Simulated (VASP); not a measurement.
ZrSe2: single point with PBE+D3(BJ)

The system is ZrSe2, a slab with vacuum.

```xyz
3
Lattice="3.6643 0.0000 0.0000 -1.8322 3.1734 0.0000 0.0000 0.0000 24.2718" Properties=species:S:1:pos:R:3 pbc="T T T"
Zr    0.0000    0.0000    6.1929
Se    0.0000    2.1156    7.8859
Se    0.0000    2.1156    4.5000
```

| Quantity | Value |
| --- | --- |
| Program | VASP 6.6.1 |
| Task | single point |
| Functional | PBE |
| Dispersion | D3(BJ) |
| Potentials or basis | VASP PAW PBE potentials, release 64 (Zr_sv, Se) |
| Cutoff | 400 eV |
| k mesh | 9 × 9 × 1 |
| Occupations | gaussian, width 0.05 eV |
| Spin | no spin polarisation |
| Dipole correction | yes |
| Further INCAR settings | ALGO = Normal; EDIFF = 1e-06; NBANDS = 19; NELMDL = -8 |

The largest force is 0.019 eV/Å, the band gap on the k mesh is 0.81 eV (least direct gap 1.14 eV) and the dispersion energy per atom is -0.280 eV.

Forces in eV/Å, atoms in the order of the input:
```
Zr   0.000  0.000  0.000
Se   0.000  0.000  0.019
Se   0.000  0.000 -0.019
```

Levels at points of the mesh, in eV from the valence-band top:
```tsv
k point	band 9	band 10	band 11	band 12	band 13	band 14	band 15	band 16
(0.00, 0.00, 0.00)	-1.13	-0.44	-0.22	-0.22	2.00	3.66	3.66	3.76
```

It took 110 s on 1 thread of Intel Xeon 8481C (shared host), peak memory 0.3 GiB.
